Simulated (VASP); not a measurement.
# SnSe2 (P-3m1) in VASP: notebook

The runs below take SnSe2 through relaxation of the atoms, with r2SCAN.

Everything below comes from runs of VASP 6.6.1. Logs are shortened: lines on timing, memory, paths and dates and some standing lists are left out, and cuts for length are marked.

## 1. The cell of the first run

The structure is trigonal, space group P-3m1 (No. 164). Conventional cell: a = 3.841 Å, b = 3.841 Å, c = 6.916 Å, α = 90.00°, β = 90.00°, γ = 120.00°. Within 3.6 Å of Sn (site symmetry -3m) lie 6 Se at 2.74 Å. Within 3.6 Å of Se (site symmetry 3m) lie 3 Sn at 2.74 Å.

## 2. Relaxation of the atoms, r2SCAN (strain along c alone, the other axes held: +6.0 %)

POSCAR reads:

```
SnSe2
1.0
    3.8405603077      0.0000000000      0.0000000000
   -1.9202801539      3.3260227912      0.0000000000
    0.0000000000      0.0000000000      6.9161097711
Sn Se
1 2
Direct
    0.0000000000      0.0000000000      0.0000000000
    0.6666666667      0.3333333333      0.7677994023
    0.3333333333      0.6666666667      0.2322005977
```

INCAR.step1 reads:

```
ALGO = Normal ; EDIFF = 1E-4
ENCUT = 520 ; GGA = PE
ISMEAR = 0 ; KPAR = 4
LASPH = T ; LCHARG = F
LREAL = F ; LWAVE = T
NELM = 100 ; PREC = Accurate
SIGMA = 0.02
```

INCAR.step2 reads:

```
ALGO = Normal ; EDIFF = 1E-7
EDIFFG = -0.008 ; ENCUT = 520
IBRION = 2 ; ISIF = 2
ISMEAR = 0 ; ISTART = 1
KPAR = 4 ; LASPH = T
LCHARG = F ; LMIXTAU = T
LREAL = F ; LWAVE = F
METAGGA = R2SCAN ; NELM = 100
NSW = 60 ; PREC = Accurate
SIGMA = 0.02
```

KPOINTS reads:

```
k-points
0
Gamma
  12 12 4
```

Potentials or basis: VASP PAW PBE potentials, release 64 (Sn_d, Se).

Command:

```console
> cat potpaw_PBE.64/Sn_d/POTCAR potpaw_PBE.64/Se/POTCAR > POTCAR
> cp INCAR.step1 INCAR
> mpirun -np 4 vasp_std > vasp.out
> cp INCAR.step2 INCAR
> mpirun -np 4 vasp_std > vasp.out
```

OUTCAR:

```text
EDIFF = 1E-7
   EDIFFG = -0.008
   ENCUT = 520
   IBRION = 2
   ISIF = 2
   ISMEAR = 0
   ISTART = 1
   LASPH = T
   LREAL = F
   METAGGA = R2SCAN
   NELM = 100
   NSW = 60
   PREC = Accurate

 ion  position               nearest neighbor table
   1  0.000  0.000  0.000-   2 2.74   3 2.74   3 2.74   2 2.74   2 2.74   3 2.74
   2  0.667  0.333  0.768-   1 2.74   1 2.74   1 2.74
   3  0.333  0.667  0.232-   1 2.74   1 2.74   1 2.74

  LATTYP: Found a hexagonal cell.
 ALAT       =     3.8405603077
 C/A-ratio  =     1.8008074908

  Lattice vectors:

 A1 = (   3.8405603077,   0.0000000000,   0.0000000000)
 A2 = (  -1.9202801539,   3.3260227912,   0.0000000000)
 A3 = (   0.0000000000,   0.0000000000,   6.9161097711)

Analysis of symmetry for initial positions (statically):
=====================================================================
 Subroutine PRICEL returns:
 Original cell was already a primitive cell.

 Routine SETGRP: Setting up the symmetry group for a
 hexagonal supercell.

 Subroutine GETGRP returns: Found 12 space group operations
 (whereof 12 operations were pure point group operations)
 out of a pool of 24 trial point group operations.

The static configuration has the point symmetry D_3d.

Analysis of symmetry for dynamics (positions and initial velocities):
=====================================================================
 Subroutine PRICEL returns:
 Original cell was already a primitive cell.

 Routine SETGRP: Setting up the symmetry group for a
 hexagonal supercell.

 Subroutine GETGRP returns: Found 12 space group operations
 (whereof 12 operations were pure point group operations)
 out of a pool of 24 trial point group operations.

The dynamic configuration has the point symmetry D_3d.

 Subroutine INISYM returns: Found 12 space group operations
 (whereof 12 operations are pure point group operations),
 and found     1 'primitive' translations

----------------------------------------------------------------------------------------

                                     Primitive cell

  volume of cell :      88.3449

  direct lattice vectors                    reciprocal lattice vectors
     3.840560308  0.000000000  0.000000000     0.260378674  0.150329697  0.000000000
    -1.920280154  3.326022791  0.000000000     0.000000000  0.300659395  0.000000000
     0.000000000  0.000000000  6.916109771     0.000000000  0.000000000  0.144589955

  length of vectors
     3.840560308  3.840560308  6.916109771     0.300659395  0.300659395  0.144589955

  position of ions in fractional coordinates (direct lattice)
     0.000000000  0.000000000  0.000000000
     0.666666667  0.333333333  0.767799402
     0.333333333  0.666666667  0.232200598

  ion indices of the primitive-cell ions
   primitive index   ion index
                 1           1
                 2           2
                 3           3

----------------------------------------------------------------------------------------

 KPOINTS: k-points

Automatic generation of k-mesh.
 Grid dimensions read from file:
 generate k-points for:   12   12    4

 Generating k-lattice:

  Cartesian coordinates                     Fractional coordinates (reciprocal lattice)
     0.021698223  0.012527475  0.000000000     0.083333333  0.000000000  0.000000000
     0.000000000  0.025054950  0.000000000     0.000000000  0.083333333  0.000000000
     0.000000000  0.000000000  0.036147489     0.000000000  0.000000000  0.250000000

  Length of vectors
     0.025054950  0.025054950  0.036147489

  Shift w.r.t. Gamma in fractional coordinates (k-lattice)
     0.000000000  0.000000000  0.000000000

 Subroutine IBZKPT returns following result:
 ===========================================

 Found     69 irreducible k-points:

 Following reciprocal coordinates:
            Coordinates               Weight
  0.000000  0.000000  0.000000      1.000000
  0.083333 -0.000000  0.000000      6.000000
  0.166667 -0.000000  0.000000      6.000000
  0.250000 -0.000000  0.000000      6.000000
  0.333333  0.000000  0.000000      6.000000
  0.416667 -0.000000  0.000000      6.000000
[... 16 lines left out ...]
  0.166667 -0.000000  0.250000      6.000000
  0.000000  0.166667  0.250000      6.000000
 [... further k-points ...]
   k-points           NKPTS =     69   k-points in BZ     NKDIM =     69   number of bands    NBANDS=     17
   number of dos      NEDOS =    301   number of ions     NIONS =      3
   total plane-waves  NPLWV =  48600
   dimension x,y,z NGX =    30 NGY =   30 NGZ =   54
   dimension x,y,z NGXF=    60 NGYF=   60 NGZF=  108
   ions per type =               1   2
   NGX,Y,Z   is equivalent  to a cutoff of  12.99, 12.99, 12.98 a.u.
   NGXF,Y,Z  is equivalent  to a cutoff of  25.97, 25.97, 25.96 a.u.
 SYSTEM =  unknown system
   PREC   = accura    normal or accurate (medium, high low for compatibility)
   ISTART =      1    job   : 0-new  1-cont  2-samecut
   ICHARG =      0    charge: 1-file 2-atom 10-const
   ISPIN  =      1    spin polarized calculation?
   LNONCOLLINEAR =      F non collinear calculations
   LSORBIT =      F    spin-orbit coupling
   LASPH  =      T    aspherical Exc in radial PAW
   ENCUT  =  520.0 eV  38.22 Ry    6.18 a.u.   7.14  7.14 12.86*2*pi/ulx,y,z
   NELM   =    100;   NELMIN=  2; NELMDL=  0     # of ELM steps
   EDIFF  = 0.1E-06   stopping-criterion for ELM
   LREAL  =      F    real-space projection
   EDIFFG = -.8E-02   stopping-criterion for IOM
   NSW    =     60    number of steps for IOM
   IBRION =      2    ionic relax: 0-MD 1-quasi-New 2-CG
   NFREE  =      1    steps in history (QN), initial steepest desc. (CG)
   ISIF   =      2    stress and relaxation
   ISYM   =      2    0-nonsym 1-usesym 2-fastsym
   POTIM  = 0.5000    time-step for ionic-motion
   TEBEG  =    0.0;   TEEND  =   0.0 temperature during run
   PSTRESS=    0.0 pullay stress
   NELECT =      26.0000    total number of electrons
   NUPDOWN=      -1.0000    fix difference up-down
   EMIN   =  10.00;   EMAX   =-10.00  energy-range for DOS
   EFERMI =   0.00;   METHOD = LEGACY
   ISMEAR =     0;   SIGMA  =   0.02  broadening in eV -4-tet -1-fermi 0-gaus
   EFERMI_NEDOS =   21; number of points for ismear=-14 and -15
   IALGO  =     38    algorithm
   IMIX   =      4    mixing-type and parameters
     AMIX     =   0.40;   BMIX     =  1.00
     AMIX_MAG =   1.60;   BMIX_MAG =  1.00
  volume/ion in A,a.u.               =      29.45       198.73
  Fermi-wavevector in a.u.,A,eV,Ry     =   1.088944  2.057805 16.133763  1.185798
  Thomas-Fermi vector in A             =   2.225136
   LORBIT       =      0    0 simple, 1 ext, 2 COOP (PROOUT), +10 PAW based schemes
   METAGGA = R2SCAN    functional components
   LHFCALC =     F    Hartree Fock is set to
   AEXX    =    0.0000 exact exchange contribution
   IVDW    =     0    specifies the selected vdW correction
   LEPSILON=     F    determine dielectric tensor
   LRPA    =     F    only Hartree local field effects (RPA)
 conjugate gradient relaxation of ions
 non-spin polarized calculation
 Gauss-broadening in eV      SIGMA  =   0.02
  energy-cutoff  :      520.00
  volume of cell :       88.34
 maximum number of plane-waves:      2406
 NGX is ok and might be reduce to    30

--------------------------------------- Ionic step        1  -------------------------------------------

 number of electron      25.9999998 magnetization

 Free energy of the ion-electron system (eV)
  ---------------------------------------------------
  ext. energy  EPLUGINS =         0.00000000
  ---------------------------------------------------
  free energy    TOTEN  =       -54.62309741 eV

  energy without entropy =      -54.62309741  energy(sigma->0) =      -54.62309741

------------------------ aborting loop because EDIFF is reached ----------------------------------------

  FORCE on cell =-STRESS in cart. coord.  units (eV):
  Direction    XX          YY          ZZ          XY          YZ          ZX
  --------------------------------------------------------------------------------------
  -------------------------------------------------------------------------------------
  Total       -0.4246276     -0.4246276     -1.1608512      0.0000000      0.0000000      0.0000000
  in kB       -7.7008232     -7.7008232    -21.0525863      0.0000000      0.0000000      0.0000000
  external PRESSURE =     -12.1514109 kB  Pullay stress =       0.0000000 kB

 VOLUME and BASIS-vectors are now :
 -----------------------------------------------------------------------------
  energy-cutoff  :      520.00
  volume of cell :       88.34
      direct lattice vectors                 reciprocal lattice vectors
     3.840560308  0.000000000  0.000000000     0.260378674  0.150329697  0.000000000
    -1.920280154  3.326022791  0.000000000     0.000000000  0.300659395  0.000000000
     0.000000000  0.000000000  6.916109771     0.000000000  0.000000000  0.144589955
[... 75 lines left out ...]
 POSITION                                       TOTAL-FORCE (eV/Angst)
 -----------------------------------------------------------------------------------
      0.00000      0.00000      0.00000         0.000000      0.000000      0.000000
      1.92028      1.10867      5.33785        -0.000000      0.000000      0.010213
     -0.00000      2.21735      1.57826         0.000000     -0.000000     -0.010213
 -----------------------------------------------------------------------------------
    total drift:                               -0.000000     -0.000000     -0.000000

  FREE ENERGIE OF THE ION-ELECTRON SYSTEM (eV)
  ---------------------------------------------------
  free  energy   TOTEN  =       -54.6312752557 eV

  energy  without entropy=      -54.6312752557  energy(sigma->0) =      -54.63127526

--------------------------------------- Ionic step        4  -------------------------------------------

 number of electron      25.9999995 magnetization

 Free energy of the ion-electron system (eV)
  ---------------------------------------------------
  ext. energy  EPLUGINS =         0.00000000
  ---------------------------------------------------
  free energy    TOTEN  =       -54.63128735 eV

  energy without entropy =      -54.63128735  energy(sigma->0) =      -54.63128735

 E-fermi :   2.6059     XC(G=0):  -9.2134

 val. band max:        2.4618624683   @ k =   0.1667  -0.0000   0.0000
 cond. band min:       3.4963795142   @ k =   0.5000  -0.0000   0.5000
 fundamental gap:      1.0345170459
 Fermi energy:         2.6059290827

 k-point     1 :       0.0000    0.0000    0.0000
  band No.  band energies     occupation
      1     -19.3175      2.00000
      2     -19.3175      2.00000
      3     -19.2626      2.00000
      4     -19.2558      2.00000
      5     -19.2558      2.00000
      6     -11.5501      2.00000
[... 9 lines left out ...]
     16       7.5205      0.00000
     17       7.5205      0.00000
[... 441 lines left out ...]
 k-point    24 :       0.0000    0.1667    0.2500
  band No.  band energies     occupation
      1     -19.3305      2.00000
      2     -19.3097      2.00000
      3     -19.2620      2.00000
      4     -19.2544      2.00000
      5     -19.2534      2.00000
      6     -11.2572      2.00000
[... 9 lines left out ...]
     16       8.0732      0.00000
     17       8.1107      0.00000

 [... further k-points ...]

------------------------ aborting loop because EDIFF is reached ----------------------------------------

  FORCE on cell =-STRESS in cart. coord.  units (eV):
  Direction    XX          YY          ZZ          XY          YZ          ZX
  --------------------------------------------------------------------------------------
  -------------------------------------------------------------------------------------
  Total       -0.0990373     -0.0990373     -0.2601879      0.0000000      0.0000000      0.0000000
  in kB       -1.7960886     -1.7960886     -4.7186300      0.0000000      0.0000000      0.0000000
  external PRESSURE =      -2.7702691 kB  Pullay stress =       0.0000000 kB

 VOLUME and BASIS-vectors are now :
 -----------------------------------------------------------------------------
  energy-cutoff  :      520.00
  volume of cell :       88.34
      direct lattice vectors                 reciprocal lattice vectors
     3.840560308  0.000000000  0.000000000     0.260378674  0.150329697  0.000000000
    -1.920280154  3.326022791  0.000000000     0.000000000  0.300659395  0.000000000
     0.000000000  0.000000000  6.916109771     0.000000000  0.000000000  0.144589955

 POSITION                                       TOTAL-FORCE (eV/Angst)
 -----------------------------------------------------------------------------------
      0.00000      0.00000      6.91611        -0.000000      0.000000      0.000000
      1.92028      1.10867      5.33888        -0.000000     -0.000000      0.000190
     -0.00000      2.21735      1.57723         0.000000      0.000000     -0.000190
 -----------------------------------------------------------------------------------
    total drift:                               -0.000000      0.000000      0.000000

  FREE ENERGIE OF THE ION-ELECTRON SYSTEM (eV)
  ---------------------------------------------------
  free  energy   TOTEN  =       -54.6312873540 eV

  energy  without entropy=      -54.6312873540  energy(sigma->0) =      -54.63128735

 reached required accuracy - stopping structural energy minimisation
```

Wall time 7.9 min (4 MPI ranks of AMD EPYC 9755, shared host); peak memory 0.28 GiB.

Results:

```
Free energy               : -54.6313 eV
Energy gained by relaxing : 2.7 meV/atom
Ionic steps               : 4
Pressure after relaxing   : -0.3 GPa
Band gap on the k mesh    : 1.03 eV (least direct gap 1.43 eV)
```

Stress tensor (GPa, compression positive):
```
-0.18  0.00  0.00
 0.00 -0.18  0.00
 0.00  0.00 -0.47
```

The path:
```csv
step,energy change (eV),largest force (eV/Å),pressure (GPa)
1,0.0000,0.2821,-1.22
2,-0.0059,0.1495,-0.78
3,-0.0082,0.0102,-0.31
4,-0.0082,0.0002,-0.28
```

Final structure:
```yaml
crystal:
  lattice:
    - [3.84056, 0.00000, 0.00000]
    - [-1.92028, 3.32602, 0.00000]
    - [0.00000, 0.00000, 6.91611]
  atoms:
    - { symbol: Sn, position: [0.00000, 0.00000, 0.00000] }
    - { symbol: Se, position: [0.66667, 0.33333, 0.77195] }
    - { symbol: Se, position: [0.33333, 0.66667, 0.22805] }
```

Levels at points of the mesh, in eV from the valence-band top:
```csv
k point,band 10,band 11,band 12,band 13,band 14,band 15,band 16,band 17
"(0.00, 0.00, 0.00)",-0.51,-0.51,-0.13,-0.13,1.60,3.64,5.06,5.06
"(0.50, 0.00, 0.00)",-2.48,-2.34,-0.80,-0.29,1.24,4.43,6.13,6.17
"(0.00, 0.00, 0.50)",-0.53,-0.53,-0.09,-0.09,2.49,3.59,4.98,4.98
"(0.50, 0.00, 0.50)",-2.29,-2.11,-0.66,-0.40,1.03,4.75,5.40,6.25
```

Caveat: the cell differs from its parent crystal (strain along c alone, the other axes held: +6.0 %); the PAW data sets were made with another functional, which shifts forces and pressure a little; spin-orbit coupling is left out, which moves the levels of the heavy elements. A k mesh can miss the band edges.

(Part 1 of 2 ends here.)
